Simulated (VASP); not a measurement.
# Ir (C2/m) in VASP: further runs, part 2 of 2

VASP 6.6.1. The steps go on from the part before.

## Step 3: Single point, LDA (atoms displaced along several vibrational modes)

INCAR reads:

```
SYSTEM = Ir
ALGO = Normal ; EDIFF = 1E-6
ENCUT = 560 ; GGA = CA
GGA_COMPAT = .FALSE. ; ISIF = 2
ISMEAR = 0 ; LASPH = .TRUE.
LCHARG = .FALSE. ; LREAL = .FALSE.
LWAVE = .FALSE. ; NBANDS = 24
NELM = 120 ; PREC = Accurate
SIGMA = 0.15
```

KPOINTS reads:

```
k-points
0
G
  16 16 12
  0 0 0
```

POSCAR reads:

```
Ir
1.0
    0.0000000000     -1.9054060557     -1.9054060557
    0.0000000000      1.9054060557     -1.9054060557
    3.8108121114      0.0000000000      0.0000000000
Ir
2
Direct
    0.5050382962      0.4949617038      0.4775375963
   -0.0050382962      0.0050382962      0.0224624037
```

Potentials or basis: VASP PAW LDA potentials, release 64 (Ir_sv_GW).

Launch:

```sh
$ cat potpaw_LDA.64/Ir_sv_GW/POTCAR > POTCAR
$ mpirun -np 1 vasp_std > vasp.out
```

OUTCAR:

```text
SYSTEM = Ir
   EDIFF = 1E-6
   ENCUT = 560
   GGA = CA
   ISIF = 2
   ISMEAR = 0
   LASPH = .TRUE.
   LREAL = .FALSE.
   NELM = 120
   PREC = Accurate

 ion  position               nearest neighbor table
   1  0.505  0.495  0.478-   2 2.55   2 2.58   2 2.58   2 2.60   2 2.79   2 2.82   2 2.82   2 2.84

   2  0.995  0.005  0.022-   1 2.55   1 2.58   1 2.58   1 2.60   1 2.79   1 2.82   1 2.82   1 2.84

  LATTYP: Found a simple tetragonal cell.
 ALAT       =     2.6946510858
 C/A-ratio  =     1.4142135624

  Lattice vectors:

 A1 = (   0.0000000000,  -1.9054060557,  -1.9054060557)
 A2 = (   0.0000000000,   1.9054060557,  -1.9054060557)
 A3 = (   3.8108121114,   0.0000000000,   0.0000000000)

Analysis of symmetry for initial positions (statically):
=====================================================================
 Subroutine PRICEL returns:
 Original cell was already a primitive cell.

 Routine SETGRP: Setting up the symmetry group for a
 simple tetragonal supercell.

 Subroutine GETGRP returns: Found  4 space group operations
 (whereof  2 operations were pure point group operations)
 out of a pool of 16 trial point group operations.

The static configuration has the point symmetry C_1h.
 The point group associated with its full space group is C_2h.

Analysis of symmetry for dynamics (positions and initial velocities):
=====================================================================
 Subroutine PRICEL returns:
 Original cell was already a primitive cell.

 Routine SETGRP: Setting up the symmetry group for a
 simple tetragonal supercell.

 Subroutine GETGRP returns: Found  4 space group operations
 (whereof  2 operations were pure point group operations)
 out of a pool of 16 trial point group operations.

The dynamic configuration has the point symmetry C_1h.
 The point group associated with its full space group is C_2h.

 Subroutine INISYM returns: Found  4 space group operations
 (whereof  2 operations are pure point group operations),
 and found     1 'primitive' translations

[... 114 lines left out ...]
     AMIX_MAG =   1.60;   BMIX_MAG =  1.00
  volume/ion in A,a.u.               =      13.84        93.37
  Fermi-wavevector in a.u.,A,eV,Ry     =   1.753451  3.313542 41.832335  3.074590
  Thomas-Fermi vector in A             =   2.823584
   LORBIT       =      0    0 simple, 1 ext, 2 COOP (PROOUT), +10 PAW based schemes
   GGA     = CA    functional components
   LHFCALC =     F    Hartree Fock is set to
   AEXX    =    0.0000 exact exchange contribution
   IVDW    =     0    specifies the selected vdW correction
   LEPSILON=     F    determine dielectric tensor
   LRPA    =     F    only Hartree local field effects (RPA)
 non-spin polarized calculation
 Gauss-broadening in eV      SIGMA  =   0.15
  energy-cutoff  :      560.00
  volume of cell :       27.67
 maximum number of plane-waves:       888
 NGX is ok and might be reduce to    24

 number of electron      34.0000000 magnetization

 Free energy of the ion-electron system (eV)
  ---------------------------------------------------
  ext. energy  EPLUGINS =         0.00000000
  ---------------------------------------------------
  free energy    TOTEN  =       -21.60231214 eV

  energy without entropy =      -21.58115358  energy(sigma->0) =      -21.59173286

 E-fermi :  13.1554     XC(G=0): -14.9096

 val. band max:       13.1549602165   @ k =  -0.2500   0.3125   0.3333
 cond. band min:      13.1569447365   @ k =   0.0625   0.0625   0.0000
 fundamental gap:      0.0019845200
 Fermi energy:        13.1553826327

 k-point     1 :       0.0000    0.0000    0.0000
  band No.  band energies     occupation
      1     -79.5312      2.00000
      2     -79.4137      2.00000
      3     -36.9876      2.00000
      4     -36.5260      2.00000
      5     -36.5250      2.00000
      6     -36.1527      2.00000
[... 637 lines left out ...]
     23      28.3029      0.00000
     24      28.6378      0.00000

 [... further k-points ...]

------------------------ aborting loop because EDIFF is reached ----------------------------------------

  FORCE on cell =-STRESS in cart. coord.  units (eV):
  Direction    XX          YY          ZZ          XY          YZ          ZX
  --------------------------------------------------------------------------------------
  -------------------------------------------------------------------------------------
  Total        1.2650416      1.0028588      0.9411799      0.4240271      0.0000000      0.0000000
  in kB       73.2474921     58.0667832     54.4954960     24.5516986      0.0000000      0.0000000
  external PRESSURE =      61.9365904 kB  Pullay stress =       0.0000000 kB

 VOLUME and BASIS-vectors are now :
 -----------------------------------------------------------------------------
  energy-cutoff  :      560.00
  volume of cell :       27.67
      direct lattice vectors                 reciprocal lattice vectors
     0.000000000 -1.905406056 -1.905406056     0.000000000 -0.262411258 -0.262411258
     0.000000000  1.905406056 -1.905406056     0.000000000  0.262411258 -0.262411258
     3.810812111  0.000000000  0.000000000     0.262411258  0.000000000  0.000000000

 POSITION                                       TOTAL-FORCE (eV/Angst)
 -----------------------------------------------------------------------------------
      1.81981     -0.01920     -1.90541         2.498918      0.369486      0.000000
      0.08560     -1.88621     -1.90541        -2.498918     -0.369486      0.000000
 -----------------------------------------------------------------------------------
    total drift:                                0.000000     -0.000000      0.000000

  FREE ENERGIE OF THE ION-ELECTRON SYSTEM (eV)
  ---------------------------------------------------
  free  energy   TOTEN  =       -21.6023121385 eV

  energy  without entropy=      -21.5811535757  energy(sigma->0) =      -21.59173286
```

OSZICAR:

```text
N       E                     dE             d eps       ncg     rms          rms(c)
DAV:   1     0.337385644188E+03    0.33739E+03   -0.25197E+04 40560   0.163E+03
DAV:   2    -0.155388859374E+02   -0.35292E+03   -0.34140E+03 48088   0.518E+02
DAV:   3    -0.239385916662E+02   -0.83997E+01   -0.83463E+01 47448   0.780E+01
DAV:   4    -0.239673238926E+02   -0.28732E-01   -0.28723E-01 45192   0.511E+00
DAV:   5    -0.239674443064E+02   -0.12041E-03   -0.12040E-03 48328   0.282E-01    0.103E+02
DAV:   6    -0.218153499238E+02    0.21521E+01   -0.37442E+00 44456   0.147E+01    0.543E+01
DAV:   7    -0.216424872148E+02    0.17286E+00   -0.11363E+00 49816   0.752E+00    0.106E+01
DAV:   8    -0.216036657506E+02    0.38821E-01   -0.15072E-01 42392   0.363E+00    0.130E+00
DAV:   9    -0.216027171447E+02    0.94861E-03   -0.27061E-03 49232   0.415E-01    0.902E-01
DAV:  10    -0.216023145510E+02    0.40259E-03   -0.66153E-04 42752   0.304E-01    0.484E-01
DAV:  11    -0.216023120667E+02    0.24843E-05   -0.11846E-05 49264   0.326E-02    0.382E-02
DAV:  12    -0.216023121385E+02   -0.71816E-07   -0.17212E-07 25856   0.483E-03
   1 F= -.21602312E+02 E0= -.21591733E+02  d E =-.211586E-01
```

Wall time 6.6 min (1 thread of Intel Xeon Platinum 8259CL at 2.50GHz (Skylake/Cascade Lake), shared host); peak memory 0.58 GiB.

What came out:

* Free energy: -21.6023 eV
* Pressure: 6.2 GPa
* Largest force: 2.526 eV/Å
* Band gap on the k mesh: zero (bands 17 and 18 overlap by 2.89 eV)

Forces in eV/Å, atoms in the order of the input:
```
Ir   2.499  0.369  0.000
Ir  -2.499 -0.369  0.000
```

Levels at points of the mesh, in eV from the Fermi level:
```
           k point  band 13  band 14  band 15  band 16  band 17  band 18  band 19  band 20  band 21  band 22
(0.00, 0.00, 0.00)    -4.16    -4.02    -1.47    -1.45     0.92     1.43     1.45     2.11    10.49    11.59
(0.50, 0.00, 0.00)    -4.54    -4.36    -3.13    -3.08    -1.12    -0.92     2.80     3.00    10.90    11.23
(0.50, 0.50, 0.00)     0.78     0.83     1.35     1.35     1.44     1.45     1.72     1.78    10.50    10.51
(0.00, 0.00, 0.50)    -4.06    -2.69    -2.63    -2.07    -1.45    -1.44    -0.90     0.20    15.85    17.52
(0.50, 0.00, 0.50)    -4.17    -4.11    -0.91    -0.85     0.80     0.91     0.97     0.99     7.22     7.31
(0.50, 0.50, 0.50)    -4.47    -4.47    -1.77    -1.77     1.45     1.45     7.99     8.15     8.26     8.42
```

Caveat: the cell differs from its parent crystal (atoms displaced along several vibrational modes); the cell stands under pressure; spin-orbit coupling is left out, which moves the levels of the heavy elements; forces of over 1 eV/Å act on the atoms, so gaps and moduli don't describe the material at rest.

## Step 4: Single point, LDA (atoms displaced along several vibrational modes)

INCAR reads:

```
SYSTEM = Ir
ALGO     = Normal         ! electronic algorithm
EDIFF    = 1E-6           ! SCF threshold, eV
ENCUT    = 560            ! plane-wave cutoff, eV
GGA_COMPAT= .FALSE.      
ISIF     = 2              ! what is computed and relaxed
ISMEAR   = 0              ! smearing method
LASPH    = .TRUE.         ! aspherical terms in the spheres
LCHARG   = .FALSE.        ! write CHGCAR
LREAL    = .FALSE.        ! projectors in reciprocal space
LWAVE    = .FALSE.        ! write WAVECAR
NBANDS   = 24             ! bands
NELM     = 120            ! most SCF steps
PREC     = Accurate       ! precision mode
SIGMA    = 0.15           ! smearing width, eV
```

KPOINTS is that of step 3.

POSCAR reads:

```
Ir
1.0
    0.0000000000     -1.9054060557     -1.9054060557
    0.0000000000      1.9054060557     -1.9054060557
    3.8108121114      0.0000000000      0.0000000000
Ir
2
Direct
    0.5100765923      0.4899234077      0.4719219954
   -0.0100765923      0.0100765923      0.0280780046
```

Potentials or basis: VASP PAW LDA potentials, release 64 (Ir_sv_GW).

Launch:

```sh
$ cat potpaw_LDA.64/Ir_sv_GW/POTCAR > POTCAR
$ mpirun -np 1 vasp_std > vasp.out
```

OUTCAR:

```text
SYSTEM = Ir
   EDIFF = 1E-6
   ENCUT = 560
   ISIF = 2
   ISMEAR = 0
   LASPH = .TRUE.
   LREAL = .FALSE.
   NELM = 120
   PREC = Accurate

 ion  position               nearest neighbor table
   1  0.510  0.490  0.472-   2 2.49   2 2.55   2 2.55   2 2.61   2 2.80   2 2.85   2 2.85   2 2.90

   2  0.990  0.010  0.028-   1 2.49   1 2.55   1 2.55   1 2.61   1 2.80   1 2.85   1 2.85   1 2.90

  LATTYP: Found a simple tetragonal cell.
 ALAT       =     2.6946510858
 C/A-ratio  =     1.4142135624

  Lattice vectors:

 A1 = (   0.0000000000,  -1.9054060557,  -1.9054060557)
 A2 = (   0.0000000000,   1.9054060557,  -1.9054060557)
 A3 = (   3.8108121114,   0.0000000000,   0.0000000000)

Analysis of symmetry for initial positions (statically):
=====================================================================
 Subroutine PRICEL returns:
 Original cell was already a primitive cell.

 Routine SETGRP: Setting up the symmetry group for a
 simple tetragonal supercell.

 Subroutine GETGRP returns: Found  4 space group operations
 (whereof  2 operations were pure point group operations)
 out of a pool of 16 trial point group operations.

The static configuration has the point symmetry C_1h.
 The point group associated with its full space group is C_2h.

Analysis of symmetry for dynamics (positions and initial velocities):
=====================================================================
 Subroutine PRICEL returns:
 Original cell was already a primitive cell.

 Routine SETGRP: Setting up the symmetry group for a
 simple tetragonal supercell.

 Subroutine GETGRP returns: Found  4 space group operations
 (whereof  2 operations were pure point group operations)
 out of a pool of 16 trial point group operations.

The dynamic configuration has the point symmetry C_1h.
 The point group associated with its full space group is C_2h.

 Subroutine INISYM returns: Found  4 space group operations
 (whereof  2 operations are pure point group operations),
 and found     1 'primitive' translations

[... 114 lines left out ...]
     AMIX_MAG =   1.60;   BMIX_MAG =  1.00
  volume/ion in A,a.u.               =      13.84        93.37
  Fermi-wavevector in a.u.,A,eV,Ry     =   1.753451  3.313542 41.832335  3.074590
  Thomas-Fermi vector in A             =   2.823584
   LORBIT       =      0    0 simple, 1 ext, 2 COOP (PROOUT), +10 PAW based schemes
   GGA     = CA    functional components
   LHFCALC =     F    Hartree Fock is set to
   AEXX    =    0.0000 exact exchange contribution
   IVDW    =     0    specifies the selected vdW correction
   LEPSILON=     F    determine dielectric tensor
   LRPA    =     F    only Hartree local field effects (RPA)
 non-spin polarized calculation
 Gauss-broadening in eV      SIGMA  =   0.15
  energy-cutoff  :      560.00
  volume of cell :       27.67
 maximum number of plane-waves:       888
 NGX is ok and might be reduce to    24

 number of electron      34.0000000 magnetization

 Free energy of the ion-electron system (eV)
  ---------------------------------------------------
  ext. energy  EPLUGINS =         0.00000000
  ---------------------------------------------------
  free energy    TOTEN  =       -21.45675070 eV

  energy without entropy =      -21.43613697  energy(sigma->0) =      -21.44644383

 E-fermi :  13.1928     XC(G=0): -14.8988

 val. band max:       13.1920301938   @ k =   0.5000   0.0000   0.2500
 cond. band min:      13.1948321858   @ k =   0.0625  -0.3750   0.4167
 fundamental gap:      0.0028019920
 Fermi energy:        13.1928145087

 k-point     1 :       0.0000    0.0000    0.0000
  band No.  band energies     occupation
      1     -79.5435      2.00000
      2     -79.4132      2.00000
      3     -37.0118      2.00000
      4     -36.5534      2.00000
      5     -36.5517      2.00000
      6     -36.1534      2.00000
[... 637 lines left out ...]
     23      28.4443      0.00000
     24      29.0821      0.00000

 [... further k-points ...]

------------------------ aborting loop because EDIFF is reached ----------------------------------------

  FORCE on cell =-STRESS in cart. coord.  units (eV):
  Direction    XX          YY          ZZ          XY          YZ          ZX
  --------------------------------------------------------------------------------------
  -------------------------------------------------------------------------------------
  Total        2.0938034      1.7429677      1.4699673      1.0602447      0.0000000      0.0000000
  in kB      121.2338425    100.9200125     85.1129507     61.3894992      0.0000000      0.0000000
  external PRESSURE =     102.4222686 kB  Pullay stress =       0.0000000 kB

 VOLUME and BASIS-vectors are now :
 -----------------------------------------------------------------------------
  energy-cutoff  :      560.00
  volume of cell :       27.67
      direct lattice vectors                 reciprocal lattice vectors
     0.000000000 -1.905406056 -1.905406056     0.000000000 -0.262411258 -0.262411258
     0.000000000  1.905406056 -1.905406056     0.000000000  0.262411258 -0.262411258
     3.810812111  0.000000000  0.000000000     0.262411258  0.000000000  0.000000000

 POSITION                                       TOTAL-FORCE (eV/Angst)
 -----------------------------------------------------------------------------------
      1.79841     -0.03840     -1.90541         3.277010      0.806334      0.000000
      0.10700     -1.86701     -1.90541        -3.277010     -0.806334      0.000000
 -----------------------------------------------------------------------------------
    total drift:                                0.000000     -0.000000      0.000000

  FREE ENERGIE OF THE ION-ELECTRON SYSTEM (eV)
  ---------------------------------------------------
  free  energy   TOTEN  =       -21.4567506954 eV

  energy  without entropy=      -21.4361369675  energy(sigma->0) =      -21.44644383
```

Wall time 3 min (1 thread of AMD EPYC 9R45 (Zen 5), shared host); peak memory 0.55 GiB.

What came out:

```yaml
Free_energy: -21.4568 eV
Pressure: 10.2 GPa
Largest_force: 3.375 eV/Å
Band_gap_on_the_k_mesh: zero (bands 17 and 18 overlap by 2.72 eV)
```

Forces in eV/Å, atoms in the order of the input:
```
Ir   3.277  0.806  0.000
Ir  -3.277 -0.806  0.000
```

Levels at points of the mesh, in eV from the Fermi level:
```tsv
k point	band 14	band 15	band 16	band 17	band 18	band 19	band 20	band 21
(0.00, 0.00, 0.00)	-3.97	-1.61	-1.57	0.87	1.33	1.42	2.29	10.28
(0.50, 0.00, 0.00)	-4.23	-3.35	-3.26	-1.05	-0.68	2.64	3.05	10.45
(0.50, 0.50, 0.00)	0.75	1.22	1.24	1.37	1.40	1.71	1.91	10.36
(0.00, 0.00, 0.50)	-2.95	-2.78	-1.77	-1.36	-1.34	-1.08	0.29	15.29
(0.50, 0.00, 0.50)	-4.05	-1.02	-0.89	0.66	0.90	1.00	1.02	7.03
(0.50, 0.50, 0.50)	-4.36	-1.72	-1.70	1.38	1.40	7.58	8.02	8.02
```

Caveat: the cell differs from its parent crystal (atoms displaced along several vibrational modes); the cell stands under pressure; spin-orbit coupling is left out, which moves the levels of the heavy elements; forces of over 1 eV/Å act on the atoms, so gaps and moduli don't describe the material at rest.

## Step 5: Overview

| potentials or basis | cell | cutoff (eV) | gap on the mesh (eV) | pressure (GPa) | largest force (eV/Å) |
| --- | --- | --- | --- | --- | --- |
| VASP PAW LDA potentials, release 64 (Ir) | as given, atomic positions A | 520 | none | 7.0 | 2.01 |
| VASP PAW LDA potentials, release 64 (Ir_sv_GW) | as given, atomic positions B | 560 | none | 6.2 | 2.53 |
| VASP PAW LDA potentials, release 64 (Ir_sv_GW) | as given, atomic positions C | 560 | none | 10.2 | 3.37 |

Alike in all rows: task single point; level LDA; no spin polarisation; k mesh 16 × 16 × 12; smearing gaussian 0.15 eV.

Caveats: the cell stands under pressure; spin-orbit coupling is left out, which moves the levels of the heavy elements; forces of over 1 eV/Å act on the atoms, so gaps and moduli don't describe the material at rest.

Absolute energies hang on the potentials; compare differences alone.
